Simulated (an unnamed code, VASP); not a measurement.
**Si2NF2: VASP beside the unnamed code**

File INCAR:

```
SYSTEM = Si2NF2
PREC = Accurate ; ENCUT = 600
EDIFF = 1E-6 ; ISMEAR = 0
SIGMA = 0.1 ; LREAL = .False.
LASPH = .True. ; NELM = 120
ALGO = Normal ; ISIF = 2
LWAVE = .False. ; LCHARG = .True.
GGA = PE ; LELF = .True.
LVHAR = .True. ; NBANDS = 22
GGA_COMPAT = .False.
```

The input KPOINTS:

```
Automatic mesh
0
Gamma
  6 6 4
  0 0 0
```

File POSCAR:

```
Si2NF2
1.0
    3.4747150200      0.0000000000      0.0000000000
   -1.7373575100      3.0091914700      0.0000000000
    0.0000000000      0.0000000000      5.9508334800
Si N F
2 1 2
Direct
    0.3333333300      0.6666666700      0.0000000000
    0.6666666700      0.3333333300      0.0000000000
    0.0000000000      0.0000000000      0.5000000000
    0.0000000000      0.0000000000      0.1326089400
    0.0000000000      0.0000000000      0.8673910600
```

Input for the unnamed code:

```yaml
crystal:
  lattice:
    - [3.47471502, 0.0, 0.0]
    - [-1.73735751, 3.00919147, 0.0]
    - [0.0, 0.0, 5.95083348]
  atoms:
    - { symbol: Si, position: [0.33333333, 0.66666667, 0.0] }
    - { symbol: Si, position: [0.66666667, 0.33333333, 0.0] }
    - { symbol: "N", position: [0.0, 0.0, 0.5] }
    - { symbol: F, position: [0.0, 0.0, 0.13260894] }
    - { symbol: F, position: [0.0, 0.0, 0.86739106] }
basis:
  ecutwfc: 420
kpoints:
  mp_grid: { grid: [6, 6, 4] }
hamiltonian:
  xc: pbe
scf:
  occupations: { method: gaussian, width: 0.1 }
  lower_state_search: "off"
output:
  forces: true
  stress: true
  eigenvalues: true
```

Alike in both runs: task single point; functional PBE; k mesh 6 × 6 × 4; occupations gaussian, width 0.1 eV; no spin polarisation.

```csv
,VASP,unnamed code
version,VASP 6.6.1,unnamed code
potentials or method,"VASP PAW PBE potentials, release 64 (Si, N, F)","scalar-relativistic, plane waves, PAW"
plane-wave cutoff (eV),600,420
valence electrons in the cell,27,27
```

The unnamed code gave:

```
gap on the k mesh at the Fermi level (eV) : none
rms of the force components (eV/Å)        : 5.735
```

Q: Estimate VASP's values.

A: gap on the k mesh at the Fermi level (eV): none; rms of the force components (eV/Å): 5.753.

Atom by atom the forces differ by 0.018 eV/Å (rms over components). A gap of «none» marks a metal or a gap that the smearing closes.

Time and hardware:

- unnamed code: 3.4 s of wall time on 1 thread of an Arm Neoverse N1, started by `dft run input.yaml --threads 1 --pin off --max-ram 2560MiB --backend cpu --events-out ev --progress --plain --runs-dir out`.

Each run was timed once on a shared host, so it is rough. A time includes anything else that the run computed. The unnamed code was a development build. These times show the scale of the cost.
